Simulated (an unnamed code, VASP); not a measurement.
**CdF2 in VASP and in the unnamed code**

```xyz
3
Lattice="0.0000 2.6942 2.6942 2.6942 0.0000 2.6942 2.6942 2.6942 0.0000" Properties=species:S:1:pos:R:3 pbc="T T T"
Cd    0.0000    0.0000    0.0000
F     1.3471    1.3471    1.3471
F     4.0413    4.0413    4.0413
```

Alike in both runs: task single point; functional HSE06; k mesh 6 × 6 × 6; no spin polarisation.

|  | VASP | unnamed code |
| --- | --- | --- |
| version | VASP 6.6.1 | unnamed code |
| potentials or method | VASP PAW PBE potentials, release 64 (Cd, F) | plane waves, PAW |
| plane-wave cutoff (eV) | 520 | 420 |
| occupations | gaussian, width 0.01 eV | fixed |
| valence electrons in the cell | 26 | 34 |

The unnamed code gave:

| Property | Result |
| --- | --- |
| gap on the k mesh at the Fermi level (eV) | 5.23 |
| pressure (GPa) | 1.7 |

**Question.** Which values does VASP return?

**Answer.** gap on the k mesh at the Fermi level (eV): 5.18; pressure (GPa): 2.7.

VASP's potentials hold 26 valence electrons a cell and the unnamed code's 34, so a difference there can come from the potentials and not from the codes. The unnamed code's warnings: stress exchange threshold loose, stress scf threshold loose.

How long it took:

|  | VASP | unnamed code |
| --- | --- | --- |
| wall time | not given | 73 s |
| run on | 1 core | 2 threads |
| processor | Intel Xeon 6975P-C (Granite Rapids) | Arm Neoverse N1 |
| launch command | `mpirun -np 1 vasp_std > vasp.out` | `dft run input.yaml --threads 2 --pin off --max-ram 2211MiB --backend cpu --events-out ev --progress --plain --runs-dir out` |

Each run was timed once on a shared host, so it is rough. A run may also have computed things that aren't shown. The unnamed code was a development build.
